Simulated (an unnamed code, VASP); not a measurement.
**Ta2N in VASP and in the unnamed code**

```
Ta N
1.0
    -3.10114    0.00000    0.00000
    -1.55057   -2.68567    0.00000
    -1.03371   -0.89522    9.76378
Ta N
4 2
Direct
  0.61522 0.56377 0.30870
  0.53188 0.39710 0.80870
  0.32270 0.31207 0.06380
  0.23937 0.14540 0.56380
  0.84396 0.68792 0.93625
  0.92729 0.85458 0.43625
```

Alike in both runs: task single point; functional PBE; k mesh 17 × 17 × 5; occupations gaussian, width 0.15 eV; no spin polarisation.

```csv
,VASP,unnamed code
version,VASP 6.6.1,unnamed code
potentials or method,"VASP PAW PBE potentials, release 64 (Ta_pv, N)","scalar-relativistic, plane waves, PAW"
plane-wave cutoff (eV),520,420
valence electrons in the cell,54,62
```

```csv
,VASP,unnamed code,unnamed code less VASP
gap on the k mesh at the Fermi level (eV),none,none,-
pressure (GPa),12.2,11.6,-0.60
"traceless stress, the component that is largest in VASP (GPa)",17.71,17.62,-0.090
rms of the force components (eV/Å),2.296,2.249,-0.0463
```

Atom by atom the forces differ by 0.050 eV/Å (rms over components). A gap of «none» marks a metal or a gap that the smearing closes. The functional is the same, so the differences come from potentials, cutoffs and numerics. VASP's potentials hold 54 valence electrons a cell and the unnamed code's 62, so a difference there can come from the potentials and not from the codes.

Spin-orbit coupling is off throughout.

How long it took:

- unnamed code: 212 s of wall time on 2 threads of an Intel Xeon at 2.5 GHz (Skylake/Cascade Lake), started by `dft run input.yaml --threads 2 --pin off --max-ram 5120MiB --backend cpu --events-out ev --progress --plain --runs-dir out`.

Each time is that of a single run on a shared host, so it is rough. A time includes anything else that the run computed. The unnamed code was a development build. These times show the scale of the cost.
